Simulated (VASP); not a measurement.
# Na3ScSe (Pm-3m) in VASP: a series of runs

Na3ScSe is run at these levels: PBE; tasks: single point.

Everything below comes from runs of VASP 6.6.1. Logs are shortened: lines on timing, memory, paths and dates and some standing lists are left out, and cuts for length are marked.

## (1) The cell of the first run

Symmetry: Pm-3m, No. 221, cubic system. The conventional cell has a = 5.544 Å, b = 5.544 Å, c = 5.544 Å, α = 90.00°, β = 90.00°, γ = 90.00°. Within 3.7 Å of Na (site symmetry 4/mmm) lie 2 Se at 2.77 Å. Sc (site symmetry m-3m) has 12 Na at 3.92 Å and 8 Se at 4.80 Å within 5.1 Å. Within 3.7 Å of Se (site symmetry m-3m) lie 6 Na at 2.77 Å.

The cell was generated, and may not be a known phase.

## (2) Single point, PBE

INCAR

```
PREC = Accurate
ENCUT = 500
EDIFF = 1E-6
ISMEAR = 0
SIGMA = 0.1
LREAL = False
LASPH = True
NELM = 120
ALGO = Normal
ISIF = 2
LWAVE = False
LCHARG = False
GGA = PE
NBANDS = 27
GGA_COMPAT = False
```

KPOINTS

```
Automatic mesh
0
Gamma
  4 4 4
```

POSCAR

```
Na3ScSe
1.0
    5.5436191890      0.0000000000      0.0000000000
    0.0000000000      5.5436191890      0.0000000000
    0.0000000000      0.0000000000      5.5436191890
Na Sc Se
3 1 1
Direct
    0.5000000000      0.0000000000      0.5000000000
    0.0000000000      0.5000000000      0.5000000000
    0.5000000000      0.5000000000      0.0000000000
    0.0000000000      0.0000000000      0.0000000000
    0.5000000000      0.5000000000      0.5000000000
```

Potentials or basis: VASP PAW PBE potentials, release 64 (Na_pv, Sc_sv, Se).

Run with:

```
cat potpaw_PBE.64/Na_pv/POTCAR potpaw_PBE.64/Sc_sv/POTCAR potpaw_PBE.64/Se/POTCAR > POTCAR
mpirun -np 1 vasp_std > vasp.out
```

OUTCAR:

```text
PREC = Accurate
   ENCUT = 500
   EDIFF = 1E-6
   ISMEAR = 0
   LREAL = False
   LASPH = True
   NELM = 120
   ISIF = 2
   GGA = PE

 ion  position               nearest neighbor table
   1  0.500  0.000  0.500-   5 2.77   5 2.77
   2  0.000  0.500  0.500-   5 2.77   5 2.77
   3  0.500  0.500  0.000-   5 2.77   5 2.77
   4  0.000  0.000  0.000-
   5  0.500  0.500  0.500-   1 2.77   2 2.77   3 2.77   3 2.77   1 2.77   2 2.77

  LATTYP: Found a simple cubic cell.
 ALAT       =     5.5436191890

  Lattice vectors:

 A1 = (   5.5436191890,   0.0000000000,   0.0000000000)
 A2 = (   0.0000000000,   5.5436191890,   0.0000000000)
 A3 = (   0.0000000000,   0.0000000000,   5.5436191890)

Analysis of symmetry for initial positions (statically):
=====================================================================
 Subroutine PRICEL returns:
 Original cell was already a primitive cell.

 Routine SETGRP: Setting up the symmetry group for a
 simple cubic supercell.

 Subroutine GETGRP returns: Found 48 space group operations
 (whereof 48 operations were pure point group operations)
 out of a pool of 48 trial point group operations.

The static configuration has the point symmetry O_h .

Analysis of symmetry for dynamics (positions and initial velocities):
=====================================================================
 Subroutine PRICEL returns:
 Original cell was already a primitive cell.

 Routine SETGRP: Setting up the symmetry group for a
 simple cubic supercell.

 Subroutine GETGRP returns: Found 48 space group operations
 (whereof 48 operations were pure point group operations)
 out of a pool of 48 trial point group operations.

The dynamic configuration has the point symmetry O_h .

 Subroutine INISYM returns: Found 48 space group operations
 (whereof 48 operations are pure point group operations),
 and found     1 'primitive' translations

----------------------------------------------------------------------------------------

                                     Primitive cell

  volume of cell :     170.3649

  direct lattice vectors                    reciprocal lattice vectors
     5.543619189  0.000000000  0.000000000     0.180387571  0.000000000  0.000000000
     0.000000000  5.543619189  0.000000000     0.000000000  0.180387571  0.000000000
     0.000000000  0.000000000  5.543619189     0.000000000  0.000000000  0.180387571

  length of vectors
     5.543619189  5.543619189  5.543619189     0.180387571  0.180387571  0.180387571

  position of ions in fractional coordinates (direct lattice)
     0.500000000  0.000000000  0.500000000
     0.000000000  0.500000000  0.500000000
     0.500000000  0.500000000  0.000000000
     0.000000000  0.000000000  0.000000000
     0.500000000  0.500000000  0.500000000

  ion indices of the primitive-cell ions
   primitive index   ion index
                 1           1
                 2           2
                 3           3
                 4           4
                 5           5

----------------------------------------------------------------------------------------

 KPOINTS: Automatic mesh

Automatic generation of k-mesh.
 Grid dimensions read from file:
 generate k-points for:    4    4    4

 Generating k-lattice:

  Cartesian coordinates                     Fractional coordinates (reciprocal lattice)
     0.045096893  0.000000000  0.000000000     0.250000000  0.000000000  0.000000000
     0.000000000  0.045096893  0.000000000     0.000000000  0.250000000  0.000000000
     0.000000000  0.000000000  0.045096893     0.000000000  0.000000000  0.250000000

  Length of vectors
     0.045096893  0.045096893  0.045096893

  Shift w.r.t. Gamma in fractional coordinates (k-lattice)
     0.000000000  0.000000000  0.000000000

 Subroutine IBZKPT returns following result:
 ===========================================

 Found     10 irreducible k-points:

 Following reciprocal coordinates:
            Coordinates               Weight
  0.000000  0.000000  0.000000      1.000000
  0.250000  0.000000  0.000000      6.000000
  0.500000  0.000000  0.000000      3.000000
  0.250000  0.250000  0.000000     12.000000
  0.500000  0.250000  0.000000     12.000000
  0.500000  0.500000  0.000000      3.000000
  0.250000  0.250000  0.250000      8.000000
  0.500000  0.250000  0.250000     12.000000
  0.500000  0.500000  0.250000      6.000000
  0.500000  0.500000  0.500000      1.000000
   k-points           NKPTS =     10   k-points in BZ     NKDIM =     10   number of bands    NBANDS=     27
   number of dos      NEDOS =    301   number of ions     NIONS =      5
   total plane-waves  NPLWV =  64000
   dimension x,y,z NGX =    40 NGY =   40 NGZ =   40
   dimension x,y,z NGXF=    80 NGYF=   80 NGZF=   80
   ions per type =               3   1   1
   NGX,Y,Z   is equivalent  to a cutoff of  12.00, 12.00, 12.00 a.u.
   NGXF,Y,Z  is equivalent  to a cutoff of  23.99, 23.99, 23.99 a.u.
 SYSTEM =  unknown system
   PREC   = accura    normal or accurate (medium, high low for compatibility)
   ISTART =      0    job   : 0-new  1-cont  2-samecut
   ICHARG =      2    charge: 1-file 2-atom 10-const
   ISPIN  =      1    spin polarized calculation?
   LNONCOLLINEAR =      F non collinear calculations
   LSORBIT =      F    spin-orbit coupling
   LASPH  =      T    aspherical Exc in radial PAW
   ENCUT  =  500.0 eV  36.75 Ry    6.06 a.u.  10.11 10.11 10.11*2*pi/ulx,y,z
   NELM   =    120;   NELMIN=  2; NELMDL= -5     # of ELM steps
   EDIFF  = 0.1E-05   stopping-criterion for ELM
   LREAL  =      F    real-space projection
   EDIFFG = 0.1E-04   stopping-criterion for IOM
   NSW    =      0    number of steps for IOM
   IBRION =     -1    ionic relax: 0-MD 1-quasi-New 2-CG
   NFREE  =      0    steps in history (QN), initial steepest desc. (CG)
   ISIF   =      2    stress and relaxation
   ISYM   =      2    0-nonsym 1-usesym 2-fastsym
   POTIM  = 0.5000    time-step for ionic-motion
   TEBEG  =    0.0;   TEEND  =   0.0 temperature during run
   PSTRESS=    0.0 pullay stress
   NELECT =      38.0000    total number of electrons
   NUPDOWN=      -1.0000    fix difference up-down
   EMIN   =  10.00;   EMAX   =-10.00  energy-range for DOS
   EFERMI =   0.00;   METHOD = LEGACY
   ISMEAR =     0;   SIGMA  =   0.10  broadening in eV -4-tet -1-fermi 0-gaus
   EFERMI_NEDOS =   21; number of points for ismear=-14 and -15
   IALGO  =     38    algorithm
   IMIX   =      4    mixing-type and parameters
     AMIX     =   0.40;   BMIX     =  1.00
     AMIX_MAG =   1.60;   BMIX_MAG =  1.00
  volume/ion in A,a.u.               =      34.07       229.94
  Fermi-wavevector in a.u.,A,eV,Ry     =   0.992832  1.876181 13.411485  0.985716
  Thomas-Fermi vector in A             =   2.124672
   LORBIT       =      0    0 simple, 1 ext, 2 COOP (PROOUT), +10 PAW based schemes
   GGA     = PE    functional components
   LHFCALC =     F    Hartree Fock is set to
   AEXX    =    0.0000 exact exchange contribution
   IVDW    =     0    specifies the selected vdW correction
   LEPSILON=     F    determine dielectric tensor
   LRPA    =     F    only Hartree local field effects (RPA)
 non-spin polarized calculation
 Gauss-broadening in eV      SIGMA  =   0.10
  energy-cutoff  :      500.00
  volume of cell :      170.36
 maximum number of plane-waves:      4385
   NGX = 21   NGY = 21   NGZ = 21

 number of electron      38.0000036 magnetization

 Free energy of the ion-electron system (eV)
  ---------------------------------------------------
  ext. energy  EPLUGINS =         0.00000000
  ---------------------------------------------------
  free energy    TOTEN  =       -13.51291618 eV

  energy without entropy =      -13.46095809  energy(sigma->0) =      -13.48693714

 E-fermi :   1.1438     XC(G=0):  -7.2671

 val. band max:        1.1066986305   @ k =   0.5000   0.2500   0.2500
 cond. band min:       1.1772263705   @ k =   0.2500   0.2500   0.2500
 fundamental gap:      0.0705277399
 Fermi energy:         1.1438063524

 k-point     1 :       0.0000    0.0000    0.0000
  band No.  band energies     occupation
      1     -50.0349      2.00000
      2     -28.6449      2.00000
      3     -28.6449      2.00000
      4     -28.6449      2.00000
      5     -23.2031      2.00000
      6     -23.2031      2.00000
[... 19 lines left out ...]
     26       3.7528      0.00000
     27       4.3735      0.00000

 k-point     2 :       0.2500    0.0000    0.0000
  band No.  band energies     occupation
      1     -50.0349      2.00000
      2     -28.6450      2.00000
      3     -28.6448      2.00000
      4     -28.6448      2.00000
      5     -23.2027      2.00000
      6     -23.2025      2.00000
[... 19 lines left out ...]
     26       3.5175      0.00000
     27       4.5082      0.00000

 k-point     3 :       0.5000    0.0000    0.0000
  band No.  band energies     occupation
      1     -50.0349      2.00000
      2     -28.6451      2.00000
      3     -28.6448      2.00000
      4     -28.6448      2.00000
      5     -23.2022      2.00000
      6     -23.2014      2.00000
[... 19 lines left out ...]
     26       3.2806      0.00000
     27       4.8364      0.00000

 k-point     4 :       0.2500    0.2500    0.0000
  band No.  band energies     occupation
      1     -50.0349      2.00000
      2     -28.6450      2.00000
      3     -28.6449      2.00000
      4     -28.6448      2.00000
      5     -23.2046      2.00000
      6     -23.2019      2.00000
[... 19 lines left out ...]
     26       3.6084      0.00000
     27       4.9821      0.00000

 k-point     5 :       0.5000    0.2500    0.0000
  band No.  band energies     occupation
      1     -50.0349      2.00000
      2     -28.6451      2.00000
      3     -28.6449      2.00000
      4     -28.6448      2.00000
      5     -23.2056      2.00000
      6     -23.2012      2.00000
[... 19 lines left out ...]
     26       3.6790      0.00000
     27       4.7635      0.00000

 k-point     6 :       0.5000    0.5000    0.0000
  band No.  band energies     occupation
      1     -50.0349      2.00000
      2     -28.6451      2.00000
      3     -28.6451      2.00000
      4     -28.6448      2.00000
      5     -23.2074      2.00000
      6     -23.2009      2.00000
[... 19 lines left out ...]
     26       4.0733      0.00000
     27       4.2848      0.00000

 k-point     7 :       0.2500    0.2500    0.2500
  band No.  band energies     occupation
      1     -50.0349      2.00000
      2     -28.6449      2.00000
      3     -28.6449      2.00000
      4     -28.6449      2.00000
      5     -23.2050      2.00000
      6     -23.2039      2.00000
[... 19 lines left out ...]
     26       2.5924      0.00000
     27       5.4183      0.00000

 k-point     8 :       0.5000    0.2500    0.2500
  band No.  band energies     occupation
      1     -50.0349      2.00000
      2     -28.6451      2.00000
      3     -28.6449      2.00000
      4     -28.6449      2.00000
      5     -23.2058      2.00000
      6     -23.2051      2.00000
[... 19 lines left out ...]
     26       3.1295      0.00000
     27       4.8106      0.00000

 k-point     9 :       0.5000    0.5000    0.2500
  band No.  band energies     occupation
      1     -50.0349      2.00000
      2     -28.6451      2.00000
      3     -28.6451      2.00000
      4     -28.6449      2.00000
      5     -23.2074      2.00000
      6     -23.2054      2.00000
[... 19 lines left out ...]
     26       2.7603      0.00000
     27       4.6125      0.00000

 k-point    10 :       0.5000    0.5000    0.5000
  band No.  band energies     occupation
      1     -50.0348      2.00000
      2     -28.6450      2.00000
      3     -28.6450      2.00000
      4     -28.6450      2.00000
      5     -23.2073      2.00000
      6     -23.2073      2.00000
[... 19 lines left out ...]
     26       1.6866      0.00000
     27       5.7278      0.00000

------------------------ aborting loop because EDIFF is reached ----------------------------------------

  FORCE on cell =-STRESS in cart. coord.  units (eV):
  Direction    XX          YY          ZZ          XY          YZ          ZX
  --------------------------------------------------------------------------------------
  -------------------------------------------------------------------------------------
  Total        0.0309189      0.0309189      0.0309189      0.0000000      0.0000000     -0.0000000
  in kB        0.2907737      0.2907737      0.2907737      0.0000000      0.0000000     -0.0000000
  external PRESSURE =       0.2907737 kB  Pullay stress =       0.0000000 kB

 VOLUME and BASIS-vectors are now :
 -----------------------------------------------------------------------------
  energy-cutoff  :      500.00
  volume of cell :      170.36
      direct lattice vectors                 reciprocal lattice vectors
     5.543619189  0.000000000  0.000000000     0.180387571  0.000000000  0.000000000
     0.000000000  5.543619189  0.000000000     0.000000000  0.180387571  0.000000000
     0.000000000  0.000000000  5.543619189     0.000000000  0.000000000  0.180387571

 POSITION                                       TOTAL-FORCE (eV/Angst)
 -----------------------------------------------------------------------------------
      2.77181      0.00000      2.77181         0.000000      0.000000      0.000000
      0.00000      2.77181      2.77181         0.000000      0.000000      0.000000
      2.77181      2.77181      0.00000         0.000000      0.000000      0.000000
      0.00000      0.00000      0.00000         0.000000      0.000000      0.000000
      2.77181      2.77181      2.77181         0.000000      0.000000      0.000000
 -----------------------------------------------------------------------------------
    total drift:                               -0.000000      0.000000     -0.000000

  FREE ENERGIE OF THE ION-ELECTRON SYSTEM (eV)
  ---------------------------------------------------
  free  energy   TOTEN  =       -13.5129161823 eV

  energy  without entropy=      -13.4609580929  energy(sigma->0) =      -13.48693714
```

Run time: 48 s. Hardware: 1 thread of Intel Xeon 8481C, shared host; peak memory 0.26 GiB.

Results:

```
Free energy            : -13.5129 eV
Pressure               : 0.0 GPa
Band gap on the k mesh : zero (bands 19 and 20 overlap by 0.40 eV)
```

Levels at points of the mesh, in eV from the Fermi level:
| k point | band 15 | band 16 | band 17 | band 18 | band 19 | band 20 | band 21 | band 22 | band 23 | band 24 |
| --- | --- | --- | --- | --- | --- | --- | --- | --- | --- | --- |
| (0.00, 0.00, 0.00) | -2.71 | -2.49 | -2.49 | -2.49 | -0.18 | -0.18 | 0.46 | 0.46 | 0.46 | 2.61 |
| (0.50, 0.00, 0.00) | -3.53 | -2.44 | -2.44 | -0.79 | -0.68 | -0.06 | 0.45 | 0.45 | 0.48 | 0.49 |
| (0.50, 0.50, 0.00) | -3.11 | -3.11 | -2.36 | -1.47 | -0.06 | 0.30 | 0.30 | 0.39 | 0.54 | 0.87 |
| (0.50, 0.50, 0.50) | -2.96 | -2.96 | -2.96 | -0.36 | 0.10 | 0.10 | 0.10 | 0.40 | 0.40 | 0.40 |

(Part 1 of 2 ends here.)

The gap in the log of VASP goes by the Fermi energy; the results here count the filled bands.